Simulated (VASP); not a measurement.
# Si2H10O in VASP: single point with PBEsol

Aim: the single point of Si2H10O with PBEsol.

All numbers are computed with VASP 6.6.1; they aren't measurements. Logs are shortened: lines on timing, memory, paths and dates and some standing lists are left out, and cuts for length are marked.

## Step 1: The cell of the first run

The cell holds a disordered packing, 39 atoms: a = 8.627 Å, b = 8.627 Å, c = 8.627 Å, α = 90.00°, β = 90.00°, γ = 90.00°.

## Step 2: Single point, PBEsol

INCAR reads:

```
SYSTEM = Si2H10O
  ALGO = Normal
  EDIFF = 1E-6
  ENCUT = 1000
  GGA = PS
  GGA_COMPAT = .False.
  ISIF = 2
  ISMEAR = -1
  LASPH = .True.
  LCHARG = .False.
  LREAL = Auto
  LWAVE = .False.
  NBANDS = 61
  NELM = 120
  PREC = Accurate
  SIGMA = 0.05
```

KPOINTS reads:

```
k-points
0
Gamma
  1 1 1
  0 0 0
```

POSCAR reads:

```
Si2H10O
1.0
    8.6267060000      0.0000000000      0.0000000000
    0.0000000000      8.6267060000      0.0000000000
    0.0000000000      0.0000000000      8.6267060000
O H Si
3 30 6
Direct
    0.8004682247      0.5576060895      0.0926098291
    0.7283750723      0.2748518870      0.2317110743
    0.8695372008      0.7017885963      0.4583189488
    0.9133880371      0.5541075169      0.0812674154
    0.7732127191      0.4499290240      0.1207408199
    0.7692670091      0.2993733849      0.3345933506
    0.7660575311      0.1698355519      0.2106088491
    0.8257742919      0.6720715723      0.3578458862
    0.8014119775      0.6518098246      0.5342402150
    0.6731788691      0.5089695075      0.6515532366
    0.5304883690      0.4368126984      0.8842147311
    0.5251083446      0.7061795323      0.7891400339
    0.3921909033      0.5007349538      0.6448372065
    0.6060232247      0.2025665125      0.6024301558
    0.3634935696      0.0586937165      0.6180190378
    0.4069795638      0.2415710450      0.4060701788
    0.5530798983     -0.0024075776      0.4157252234
    0.2789490140      1.0347457127      0.1671182531
    0.5415580563      0.9473897234      0.1088034155
    0.3322554694      0.9012149079     -0.0765009709
    0.4295920796      1.1637510289     -0.0354929433
    0.1353856348      0.2684169646      0.7714434251
   -0.1406973567      0.2869511707      0.8313168549
   -0.0439088281      0.3764194667      0.5811593691
   -0.0498337978      0.0991383530      0.6383645893
    1.0089113973      1.0392010163      0.9418467972
    0.8785087458      0.8795009452      1.1314608538
    0.7840401667      0.8861789485      0.8622190940
    1.0312516050      0.7590815697      0.9233201161
    0.3736875289      0.6343026683      0.1534862729
    0.2704277080      0.3826791055      0.2375523580
    0.0999202783      0.6064419873      0.2191572949
    0.2007057466      0.4864846551     -0.0164654420
    0.5289949753      0.5389824000      0.7445484481
    0.4815368806      0.1244823323      0.5094283377
    0.3958308680      1.0117442398      0.0408974179
   -0.0247939594      0.2567554077      0.7059889628
    0.9238874854      0.8890825342      0.9640223716
    0.2376069958      0.5273799263      0.1482938320
```

Potentials or basis: VASP PAW PBE potentials, release 64 (O_h, H_h, Si).

On the command line:

```sh
$ cat potpaw_PBE.64/O_h/POTCAR potpaw_PBE.64/H_h/POTCAR potpaw_PBE.64/Si/POTCAR > POTCAR
$ mpirun -np 1 vasp_gam > vasp.out
```

OUTCAR:

```text
SYSTEM = Si2H10O
   EDIFF = 1E-6
   ENCUT = 1000
   GGA = PS
   ISIF = 2
   ISMEAR = -1
   LASPH = .True.
   LREAL = Auto
   NELM = 120
   PREC = Accurate

 ion  position               nearest neighbor table
   1  0.800  0.558  0.093-   4 0.98   5 0.99
   2  0.728  0.275  0.232-   6 0.98   7 0.98
   3  0.870  0.702  0.458-   8 0.98   9 0.98
   4  0.913  0.554  0.081-   1 0.98
   5  0.773  0.450  0.121-   1 0.99
   6  0.769  0.299  0.335-   2 0.98
   7  0.766  0.170  0.211-   2 0.98
   8  0.826  0.672  0.358-   3 0.98
   9  0.801  0.652  0.534-   3 0.98
[... 22 lines left out ...]
  32  0.100  0.606  0.219-  39 1.50
  33  0.201  0.486  0.984-  39 1.50
  34  0.529  0.539  0.745-  11 1.49  12 1.49  13 1.50  10 1.50
  35  0.482  0.124  0.509-  16 1.49  17 1.49  15 1.50  14 1.50
  36  0.396  0.012  0.041-  19 1.49  20 1.50  21 1.50  18 1.50
  37  0.975  0.257  0.706-  25 1.50  23 1.50  22 1.50  24 1.50
  38  0.924  0.889  0.964-  28 1.49  29 1.50  27 1.50  26 1.50
  39  0.238  0.527  0.148-  30 1.49  31 1.49  33 1.50  32 1.50

  LATTYP: Found a simple cubic cell.
 ALAT       =     8.6267060000

  Lattice vectors:

 A1 = (   8.6267060000,   0.0000000000,   0.0000000000)
 A2 = (   0.0000000000,   8.6267060000,   0.0000000000)
 A3 = (   0.0000000000,   0.0000000000,   8.6267060000)

Analysis of symmetry for initial positions (statically):
=====================================================================
 Subroutine PRICEL returns:
 Original cell was already a primitive cell.

 Routine SETGRP: Setting up the symmetry group for a
 simple cubic supercell.

 Subroutine GETGRP returns: Found  1 space group operations
 (whereof  1 operations were pure point group operations)
 out of a pool of 48 trial point group operations.

The static configuration has the point symmetry C_1 .

Analysis of symmetry for dynamics (positions and initial velocities):
=====================================================================
 Subroutine PRICEL returns:
 Original cell was already a primitive cell.

 Routine SETGRP: Setting up the symmetry group for a
 simple cubic supercell.

 Subroutine GETGRP returns: Found  1 space group operations
 (whereof  1 operations were pure point group operations)
 out of a pool of 48 trial point group operations.

The dynamic configuration has the point symmetry C_1 .

 Subroutine INISYM returns: Found  1 space group operations
 (whereof  1 operations are pure point group operations),
 and found     1 'primitive' translations

----------------------------------------------------------------------------------------

                                     Primitive cell

  volume of cell :     641.9999

  direct lattice vectors                    reciprocal lattice vectors
     8.626706000  0.000000000  0.000000000     0.115919101  0.000000000  0.000000000
     0.000000000  8.626706000  0.000000000     0.000000000  0.115919101  0.000000000
     0.000000000  0.000000000  8.626706000     0.000000000  0.000000000  0.115919101

  length of vectors
     8.626706000  8.626706000  8.626706000     0.115919101  0.115919101  0.115919101

  position of ions in fractional coordinates (direct lattice)
     0.800468225  0.557606089  0.092609829
     0.728375072  0.274851887  0.231711074
     0.869537201  0.701788596  0.458318949
     0.913388037  0.554107517  0.081267415
     0.773212719  0.449929024  0.120740820
     0.769267009  0.299373385  0.334593351
[... 31 lines left out ...]
     0.923887485  0.889082534  0.964022372
     0.237606996  0.527379926  0.148293832

  ion indices of the primitive-cell ions
   primitive index   ion index
                 1           1
                 2           2
                 3           3
                 4           4
                 5           5
                 6           6
[... 31 lines left out ...]
                38          38
                39          39

----------------------------------------------------------------------------------------

 KPOINTS: k-points

Automatic generation of k-mesh.
 Grid dimensions read from file:
 generate k-points for:    1    1    1

 Generating k-lattice:

  Cartesian coordinates                     Fractional coordinates (reciprocal lattice)
     0.115919101  0.000000000  0.000000000     1.000000000  0.000000000  0.000000000
     0.000000000  0.115919101  0.000000000     0.000000000  1.000000000  0.000000000
     0.000000000  0.000000000  0.115919101     0.000000000  0.000000000  1.000000000

  Length of vectors
     0.115919101  0.115919101  0.115919101

  Shift w.r.t. Gamma in fractional coordinates (k-lattice)
     0.000000000  0.000000000  0.000000000

 Subroutine IBZKPT returns following result:
 ===========================================

 Found      1 irreducible k-points:

 Following reciprocal coordinates:
            Coordinates               Weight
  0.000000  0.000000  0.000000      1.000000
   k-points           NKPTS =      1   k-points in BZ     NKDIM =      1   number of bands    NBANDS=     61
   number of dos      NEDOS =    301   number of ions     NIONS =     39
   total plane-waves  NPLWV = 729000
   dimension x,y,z NGX =    90 NGY =   90 NGZ =   90
   dimension x,y,z NGXF=   180 NGYF=  180 NGZF=  180
   ions per type =               3  30   6
   NGX,Y,Z   is equivalent  to a cutoff of  17.34, 17.34, 17.34 a.u.
   NGXF,Y,Z  is equivalent  to a cutoff of  34.69, 34.69, 34.69 a.u.
 SYSTEM =  Si2H10O
   PREC   = accura    normal or accurate (medium, high low for compatibility)
   ISTART =      0    job   : 0-new  1-cont  2-samecut
   ICHARG =      2    charge: 1-file 2-atom 10-const
   ISPIN  =      1    spin polarized calculation?
   LNONCOLLINEAR =      F non collinear calculations
   LSORBIT =      F    spin-orbit coupling
   LASPH  =      T    aspherical Exc in radial PAW
   ENCUT  = 1000.0 eV  73.50 Ry    8.57 a.u.  22.24 22.24 22.24*2*pi/ulx,y,z
   NELM   =    120;   NELMIN=  2; NELMDL= -5     # of ELM steps
   EDIFF  = 0.1E-05   stopping-criterion for ELM
   LREAL  =      T    real-space projection
   EDIFFG = 0.1E-04   stopping-criterion for IOM
   NSW    =      0    number of steps for IOM
   IBRION =     -1    ionic relax: 0-MD 1-quasi-New 2-CG
   NFREE  =      0    steps in history (QN), initial steepest desc. (CG)
   ISIF   =      2    stress and relaxation
   ISYM   =      2    0-nonsym 1-usesym 2-fastsym
   POTIM  = 0.5000    time-step for ionic-motion
   TEBEG  =    0.0;   TEEND  =   0.0 temperature during run
   PSTRESS=    0.0 pullay stress
   NELECT =      72.0000    total number of electrons
   NUPDOWN=      -1.0000    fix difference up-down
   EMIN   =  10.00;   EMAX   =-10.00  energy-range for DOS
   EFERMI =   0.00;   METHOD = LEGACY
   ISMEAR =    -1;   SIGMA  =   0.05  broadening in eV -4-tet -1-fermi 0-gaus
   EFERMI_NEDOS =   21; number of points for ismear=-14 and -15
   IALGO  =     38    algorithm
   IMIX   =      4    mixing-type and parameters
     AMIX     =   0.40;   BMIX     =  1.00
     AMIX_MAG =   1.60;   BMIX_MAG =  1.00
  volume/ion in A,a.u.               =      16.46       111.09
  Fermi-wavevector in a.u.,A,eV,Ry     =   0.789479  1.491899  8.480203  0.623277
  Thomas-Fermi vector in A             =   1.894629
   LORBIT       =      0    0 simple, 1 ext, 2 COOP (PROOUT), +10 PAW based schemes
   GGA     = PS    functional components
   LHFCALC =     F    Hartree Fock is set to
   AEXX    =    0.0000 exact exchange contribution
   IVDW    =     0    specifies the selected vdW correction
   LEPSILON=     F    determine dielectric tensor
   LRPA    =     F    only Hartree local field effects (RPA)
 non-spin polarized calculation
  energy-cutoff  :     1000.00
  volume of cell :      642.00
 maximum number of plane-waves:     23149
 NGX is ok and might be reduce to    90
   NGX = 45   NGY = 45   NGZ = 45

 number of electron      72.0000002 magnetization

 Free energy of the ion-electron system (eV)
  ---------------------------------------------------
  ext. energy  EPLUGINS =         0.00000000
  ---------------------------------------------------
  free energy    TOTEN  =      -154.01295149 eV

  energy without entropy =     -154.01295149  energy(sigma->0) =     -154.01295149

 E-fermi :  -2.6207     XC(G=0):  -5.6996

 val. band max:       -3.8332402124   @ k =   0.0000   0.0000   0.0000
 cond. band min:       1.2069942337   @ k =   0.0000   0.0000   0.0000
 fundamental gap:      5.0402344461
 Fermi energy:        -2.6206691654

 k-point     1 :       0.0000    0.0000    0.0000
  band No.  band energies     occupation
      1     -22.9827      2.00000
      2     -21.7785      2.00000
      3     -21.6697      2.00000
      4     -10.9045      2.00000
      5     -10.8146      2.00000
      6     -10.5591      2.00000
[... 40 lines left out ...]
     47       2.9353      0.00000
     48       3.0441      0.00000
 [bands above 48 left out]

------------------------ aborting loop because EDIFF is reached ----------------------------------------

  FORCE on cell =-STRESS in cart. coord.  units (eV):
  Direction    XX          YY          ZZ          XY          YZ          ZX
  --------------------------------------------------------------------------------------
  -------------------------------------------------------------------------------------
  Total       -0.3122048     -0.5847377     -1.0000118     -0.1706093     -0.3680026     -0.0506126
  in kB       -0.7791394     -1.4592734     -2.4956329     -0.4257731     -0.9183886     -0.1263090
  external PRESSURE =      -1.5780152 kB  Pullay stress =       0.0000000 kB

 VOLUME and BASIS-vectors are now :
 -----------------------------------------------------------------------------
  energy-cutoff  :     1000.00
  volume of cell :      642.00
      direct lattice vectors                 reciprocal lattice vectors
     8.626706000  0.000000000  0.000000000     0.115919101  0.000000000  0.000000000
     0.000000000  8.626706000  0.000000000     0.000000000  0.115919101  0.000000000
     0.000000000  0.000000000  8.626706000     0.000000000  0.000000000  0.115919101

 POSITION                                       TOTAL-FORCE (eV/Angst)
 -----------------------------------------------------------------------------------
      6.90540      4.81030      0.79892         0.280486     -0.001909      0.042027
      6.28348      2.37107      1.99890         0.178514     -0.201957      0.165147
      7.50124      6.05412      3.95378        -0.244036     -0.159301     -0.002411
      7.87953      4.78012      0.70107        -0.247102      0.052827      0.031072
      6.67028      3.88141      1.04160        -0.051711     -0.004717      0.062965
      6.63624      2.58261      2.88644        -0.049791     -0.055087     -0.146697
[... 31 lines left out ...]
      7.97011      7.66985      8.31634         0.019273      0.011131      0.042368
      2.04977      4.54955      1.27929         0.002153      0.016269      0.067690
 -----------------------------------------------------------------------------------
    total drift:                                0.033671     -0.000638      0.013824

  FREE ENERGIE OF THE ION-ELECTRON SYSTEM (eV)
  ---------------------------------------------------
  free  energy   TOTEN  =      -154.0129514882 eV

  energy  without entropy=     -154.0129514881  energy(sigma->0) =     -154.01295149
```

Run time: 1.9 min. Hardware: 1 thread of AMD EPYC 9R45 (Zen 5), shared host; peak memory 1.2 GiB.

What came out:

| Item | Value |
| --- | --- |
| Free energy | -154.0130 eV |
| Pressure | -0.2 GPa |
| Largest force | 0.316 eV/Å |
| Band gap on the k mesh | 5.04 eV |

Forces on the atoms (eV/Å):
```
O    0.280 -0.002  0.042
O    0.179 -0.202  0.165
O   -0.244 -0.159 -0.002
H   -0.247  0.053  0.031
H   -0.052 -0.005  0.063
H   -0.050 -0.055 -0.147
H   -0.091  0.228  0.011
H    0.058 -0.004  0.008
H    0.136  0.114 -0.177
H    0.005  0.020  0.009
H    0.002  0.005 -0.003
H   -0.017 -0.009  0.017
H    0.002  0.020  0.001
H    0.015  0.005  0.000
H    0.007 -0.011 -0.010
H   -0.003 -0.009 -0.006
H    0.007  0.001  0.011
H    0.002 -0.015 -0.007
H    0.002 -0.005  0.006
H    0.011  0.007  0.010
H   -0.009 -0.004  0.021
H   -0.009 -0.011 -0.009
H   -0.006 -0.002 -0.012
H   -0.005 -0.001 -0.016
H   -0.003  0.000 -0.018
H   -0.011 -0.011 -0.031
H   -0.010  0.008 -0.030
H    0.004 -0.007 -0.002
H   -0.022  0.005  0.014
H    0.000 -0.001 -0.010
H    0.016 -0.008 -0.007
H    0.018 -0.009 -0.020
H   -0.003  0.009 -0.005
Si   0.038 -0.012 -0.014
Si  -0.001  0.015  0.002
Si  -0.017  0.018  0.001
Si  -0.003  0.009  0.006
Si   0.019  0.011  0.042
Si   0.002  0.016  0.068
```

Caveat: the k points lie up to 0.73 Å⁻¹ apart; the PAW data sets were made with another functional, which shifts forces and pressure a little.
